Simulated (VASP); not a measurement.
Here is a VASP 6.6.1 calculation.

INCAR

```
PREC     = Accurate       # precision mode
ENCUT    = 520            # plane-wave cutoff, eV
EDIFF    = 1E-6           # SCF threshold, eV
ISMEAR   = -1             # smearing method
SIGMA    = 0.05           # smearing width, eV
LREAL    = Auto         
LASPH    = True           # aspherical terms in the spheres
NELM     = 120            # most SCF steps
ALGO     = Normal         # electronic algorithm
ISIF     = 2              # what is computed and relaxed
LWAVE    = False          # write WAVECAR
LCHARG   = False          # write CHGCAR
GGA      = PE             # functional
ISYM     = -1           
NBANDS   = 46             # bands
GGA_COMPAT= False
```

The input KPOINTS:

```
explicit points
1
Reciprocal
  0.25000000   0.25000000   0.25000000 1
```

File POSCAR:

```
C
1.0
    5.4696720000     -0.0080320000      0.0476870000
   -0.0080320000      5.1910130000      0.0535580000
    0.0476870000      0.0535580000      5.3543890000
C
16
Direct
    0.6041070599      0.2708558142      0.6860998428
    0.8998858831      0.7086174626      0.2915049706
    0.0483537652      0.0889727809      0.6028140559
    0.2398659185      0.1679751086      0.4429147944
    0.7386546638      0.7793280214      0.7171101175
    0.8988218482      0.8673194328      0.5277248232
    0.7905344338      0.4426798555      0.7711021251
    0.4043218787      0.5784765387      0.3437260640
    0.1407700512      0.3221386203      0.0382370422
    0.2888011535      0.1079643416      0.1675632057
    0.6187095380     -0.0104224375      0.8380911068
   -0.0025779556      0.2718108375      0.8277886217
    0.4294211020      0.3581043492      0.4982220834
    0.5957871985      0.7455563254      0.2454495163
    0.4943797958      0.9560005832      0.0795661338
    0.0991190448      0.5590660806      0.2185449823
```

Potentials or basis: VASP PAW PBE potentials, release 64 (C).

Command:

```bash
$ cat potpaw_PBE.64/C/POTCAR > POTCAR
$ mpirun -np 1 vasp_std > vasp.out
```

(1) What does it give for the largest force?

(2) Predict the pressure.

## Answers

(1) 2.396 eV/Å.

(2) -21.0 GPa.

Caveat: the atoms stand as in a frame of molecular dynamics.

Run time: the PBE single point behind this (16 atoms in its input) took 10 s on one MPI rank of AMD EPYC 9R45 (Zen 5). The host was shared, so the time is rough.
